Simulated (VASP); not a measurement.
Input of a VASP 6.6.1 run:

The input INCAR:

```
  PREC = Accurate
  ENCUT = 400
  EDIFF = 1E-6
  ISMEAR = 0
  SIGMA = 0.03
  LREAL = False
  LASPH = True
  NELM = 120
  ALGO = Normal
  ISIF = 2
  LWAVE = False
  LCHARG = True
  LDIPOL = True
  IDIPOL = 3
  DIPOL = 0.5 0.5 0.280
  GGA = PS
  IVDW = 13
  LELF = True
  LVHAR = True
  LVACPOTAV = True
  NBANDS = 27
  GGA_COMPAT = False
  NELMDL = -8
```

Contents of KPOINTS:

```
Automatic mesh
0
Gamma
  12 12 1
```

File POSCAR:

```
InSe
1.0
    3.9664110754      0.0000000000      0.0000000000
   -1.9832055377      3.4350127531      0.0000000000
    0.0000000000      0.0000000000     34.5200000026
Se In
2 2
Direct
    0.6666666667      0.3333333333      0.2029569533
    0.6666666667      0.3333333333      0.3578773457
    0.3333333333      0.6666666667      0.2404390495
    0.3333333333      0.6666666667      0.3203952494
```

Potentials or basis: VASP PAW PBE potentials, release 64 (Se, In_d).

Launch:

```sh
$ cat potpaw_PBE.64/Se/POTCAR potpaw_PBE.64/In_d/POTCAR > POTCAR
$ mpirun -np 1 vasp_std > vasp.out
```

Problem. What does it give for the dispersion energy per atom?

Solution. -0.136 eV.

Problem. Estimate the largest force.

Solution. 0.020 eV/Å.

Forces on the atoms (eV/Å):
```
Se   0.000  0.000 -0.020
Se   0.000  0.000  0.020
In   0.000  0.000  0.019
In   0.000  0.000 -0.019
```

Caveat: the PAW data sets were made with another functional, which shifts forces and pressure a little.

Cost: the PBEsol+D4 single point behind this (4 atoms in its input) needed 6.8 min on one MPI rank of Intel Xeon 8481C. The host was shared with other jobs, which can slow a run.
